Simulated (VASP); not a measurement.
# NbAs (I4_1md) in VASP: single point with PBE

Aim: the single point of NbAs with PBE.

Program: VASP 6.6.1. These are calculated values, not measurements. Logs are shortened: lines on timing, memory, paths and dates and some standing lists are left out, and cuts for length are marked.

## 1. The cell of the first run

Symmetry: I4_1md, No. 109, tetragonal system. Conventional cell: a = 3.474 Å, b = 3.474 Å, c = 11.749 Å, α = 90.00°, β = 90.00°, γ = 90.00°. Nb (site symmetry 2mm) has 6 As at 2.63 to 2.64 Å and 8 Nb at 3.41 to 3.47 Å within 3.5 Å. As (site symmetry 2mm) has 6 Nb at 2.63 to 2.64 Å and 8 As at 3.41 to 3.47 Å within 3.5 Å.

## 2. Single point, PBE

Contents of INCAR:

```
SYSTEM = NbAs
PREC = Accurate
ENCUT = 500
EDIFF = 1E-6
ISMEAR = 0
SIGMA = 0.1
LREAL = .FALSE.
LASPH = .TRUE.
NELM = 120
ALGO = Normal
ISIF = 2
LWAVE = .FALSE.
LCHARG = .FALSE.
GGA = PE
NBANDS = 26
GGA_COMPAT = .FALSE.
```

Contents of KPOINTS:

```
regular mesh
0
G
  16 16 16
  0 0 0
```

Contents of POSCAR:

```
NbAs
1.0
   -1.7367507549      1.7367507549      5.8743256875
    1.7367507549     -1.7367507549      5.8743256875
    1.7367507549      1.7367507549     -5.8743256875
Nb As
2 2
Direct
   -0.0011110757     -0.0011110757      0.0000000000
    0.7488889243      0.2488889243      0.5000000000
    0.4171110757      0.4171110757      0.0000000000
    0.1671110757      0.6671110757      0.5000000000
```

Potentials or basis: VASP PAW PBE potentials, release 64 (Nb_sv, As).

Command:

```bash
$ cat potpaw_PBE.64/Nb_sv/POTCAR potpaw_PBE.64/As/POTCAR > POTCAR
$ mpirun -np 1 vasp_std > vasp.out
```

OUTCAR:

```text
SYSTEM = NbAs
   PREC = Accurate
   ENCUT = 500
   EDIFF = 1E-6
   ISMEAR = 0
   LREAL = .FALSE.
   LASPH = .TRUE.
   NELM = 120
   ISIF = 2
   GGA = PE

 ion  position               nearest neighbor table
   1  0.999  0.999  0.000-   4 2.63   4 2.63   3 2.64   3 2.64   3 2.64   3 2.64
   2  0.749  0.249  0.500-   3 2.63   3 2.63   4 2.64   4 2.64   4 2.64   4 2.64
   3  0.417  0.417  0.000-   2 2.63   2 2.63   1 2.64   1 2.64   1 2.64   1 2.64
   4  0.167  0.667  0.500-   1 2.63   1 2.63   2 2.64   2 2.64   2 2.64   2 2.64

  LATTYP: Found a body centered tetragonal cell.
 ALAT       =     3.4735015098
 C/A-ratio  =     3.3823654148

  Lattice vectors:

 A1 = (  -1.7367507549,   1.7367507549,   5.8743256875)
 A2 = (   1.7367507549,  -1.7367507549,   5.8743256875)
 A3 = (   1.7367507549,   1.7367507549,  -5.8743256875)

Analysis of symmetry for initial positions (statically):
=====================================================================
 Subroutine PRICEL returns:
 Original cell was already a primitive cell.

 Routine SETGRP: Setting up the symmetry group for a
 body centered tetragonal supercell.

 Subroutine GETGRP returns: Found  8 space group operations
 (whereof  4 operations were pure point group operations)
 out of a pool of 16 trial point group operations.

The static configuration has the point symmetry C_2v.
 The point group associated with its full space group is C_4v.

Analysis of symmetry for dynamics (positions and initial velocities):
=====================================================================
 Subroutine PRICEL returns:
 Original cell was already a primitive cell.

 Routine SETGRP: Setting up the symmetry group for a
 body centered tetragonal supercell.

 Subroutine GETGRP returns: Found  8 space group operations
 (whereof  4 operations were pure point group operations)
 out of a pool of 16 trial point group operations.

The dynamic configuration has the point symmetry C_2v.
 The point group associated with its full space group is C_4v.

 Subroutine INISYM returns: Found  8 space group operations
 (whereof  4 operations are pure point group operations),
 and found     1 'primitive' translations

----------------------------------------------------------------------------------------

[... 87 lines left out ...]
   PREC   = accura    normal or accurate (medium, high low for compatibility)
   ISTART =      0    job   : 0-new  1-cont  2-samecut
   ICHARG =      2    charge: 1-file 2-atom 10-const
   ISPIN  =      1    spin polarized calculation?
   LNONCOLLINEAR =      F non collinear calculations
   LSORBIT =      F    spin-orbit coupling
   LASPH  =      T    aspherical Exc in radial PAW
   ENCUT  =  500.0 eV  36.75 Ry    6.06 a.u.  11.61 11.61 11.61*2*pi/ulx,y,z
   NELM   =    120;   NELMIN=  2; NELMDL= -5     # of ELM steps
   EDIFF  = 0.1E-05   stopping-criterion for ELM
   LREAL  =      F    real-space projection
   EDIFFG = 0.1E-04   stopping-criterion for IOM
   NSW    =      0    number of steps for IOM
   IBRION =     -1    ionic relax: 0-MD 1-quasi-New 2-CG
   NFREE  =      0    steps in history (QN), initial steepest desc. (CG)
   ISIF   =      2    stress and relaxation
   ISYM   =      2    0-nonsym 1-usesym 2-fastsym
   POTIM  = 0.5000    time-step for ionic-motion
   TEBEG  =    0.0;   TEEND  =   0.0 temperature during run
   PSTRESS=    0.0 pullay stress
   NELECT =      36.0000    total number of electrons
   NUPDOWN=      -1.0000    fix difference up-down
   EMIN   =  10.00;   EMAX   =-10.00  energy-range for DOS
   EFERMI =   0.00;   METHOD = LEGACY
   ISMEAR =     0;   SIGMA  =   0.10  broadening in eV -4-tet -1-fermi 0-gaus
   EFERMI_NEDOS =   21; number of points for ismear=-14 and -15
   IALGO  =     38    algorithm
   IMIX   =      4    mixing-type and parameters
     AMIX     =   0.40;   BMIX     =  1.00
     AMIX_MAG =   1.60;   BMIX_MAG =  1.00
  volume/ion in A,a.u.               =      17.72       119.57
  Fermi-wavevector in a.u.,A,eV,Ry     =   1.306205  2.468369 23.213871  1.706171
  Thomas-Fermi vector in A             =   2.437023
   LORBIT       =      0    0 simple, 1 ext, 2 COOP (PROOUT), +10 PAW based schemes
   GGA     = PE    functional components
   LHFCALC =     F    Hartree Fock is set to
   AEXX    =    0.0000 exact exchange contribution
   IVDW    =     0    specifies the selected vdW correction
   LEPSILON=     F    determine dielectric tensor
   LRPA    =     F    only Hartree local field effects (RPA)
 non-spin polarized calculation
 Gauss-broadening in eV      SIGMA  =   0.10
  energy-cutoff  :      500.00
  volume of cell :       70.87
 maximum number of plane-waves:      1821
   NGX = 23   NGY = 23   NGZ = 23

 number of electron      35.9999999 magnetization

 Free energy of the ion-electron system (eV)
  ---------------------------------------------------
  ext. energy  EPLUGINS =         0.00000000
  ---------------------------------------------------
  free energy    TOTEN  =       -32.53394677 eV

  energy without entropy =      -32.53118942  energy(sigma->0) =      -32.53256810

 E-fermi :   9.4107     XC(G=0): -11.7594

 val. band max:        9.4105608859   @ k =  -0.1875   0.3125   0.1875
 cond. band min:       9.4140331743   @ k =  -0.1250   0.3750   0.1250
 fundamental gap:      0.0034722884
 Fermi energy:         9.4106567675

 k-point     1 :       0.0000    0.0000    0.0000
  band No.  band energies     occupation
      1     -45.7564      2.00000
      2     -45.7304      2.00000
      3     -21.9481      2.00000
      4     -21.8585      2.00000
      5     -21.8585      2.00000
      6     -21.7127      2.00000
[... 685 lines left out ...]
     25      13.1105      0.00000
     26      13.5588      0.00000

 [... further k-points ...]
[... 5 lines left out ...]
  --------------------------------------------------------------------------------------
  -------------------------------------------------------------------------------------
  Total        0.0064105      0.0064105     -0.0139297      0.0000000      0.0000000      0.0000000
  in kB        0.1449127      0.1449127     -0.3148898      0.0000000      0.0000000      0.0000000
  external PRESSURE =      -0.0083548 kB  Pullay stress =       0.0000000 kB

 VOLUME and BASIS-vectors are now :
 -----------------------------------------------------------------------------
  energy-cutoff  :      500.00
  volume of cell :       70.87
      direct lattice vectors                 reciprocal lattice vectors
    -1.736750755  1.736750755  5.874325687     0.000000000  0.287893930  0.085116152
     1.736750755 -1.736750755  5.874325687     0.287893930  0.000000000  0.085116152
     1.736750755  1.736750755 -5.874325687     0.287893930  0.287893930  0.000000000

 POSITION                                       TOTAL-FORCE (eV/Angst)
 -----------------------------------------------------------------------------------
      0.00000      0.00000     11.73560         0.000000      0.000000     -0.000500
      0.00000      1.73675      2.92411         0.000000      0.000000     -0.000500
      0.00000      0.00000      4.90049        -0.000000     -0.000000      0.000500
      1.73675     -0.00000      1.96333        -0.000000     -0.000000      0.000500
 -----------------------------------------------------------------------------------
    total drift:                               -0.000000     -0.000000      0.000149

  FREE ENERGIE OF THE ION-ELECTRON SYSTEM (eV)
  ---------------------------------------------------
  free  energy   TOTEN  =       -32.5339467670 eV

  energy  without entropy=      -32.5311894241  energy(sigma->0) =      -32.53256810
```

stdout:

```text
POSCAR found type information on POSCAR NbAs
 POSCAR found :  2 types and       4 ions
 scaLAPACK will be used
 LDA part: xc-table for (Slater+PW92), standard interpolation
 POSCAR, INCAR and KPOINTS ok, starting setup
 FFT: planning ... GRIDC
 FFT: planning ... GRID_SOFT
 FFT: planning ... GRID
 WAVECAR not read
 entering main loop
```

It took 35 min on 1 thread of Oxide Virtual Turin-like, shared host; peak memory 0.69 GiB.

What came out:

- Free energy: -32.5339 eV
- Pressure: 0.0 GPa
- Band gap on the k mesh: zero (filled and empty bands touch)
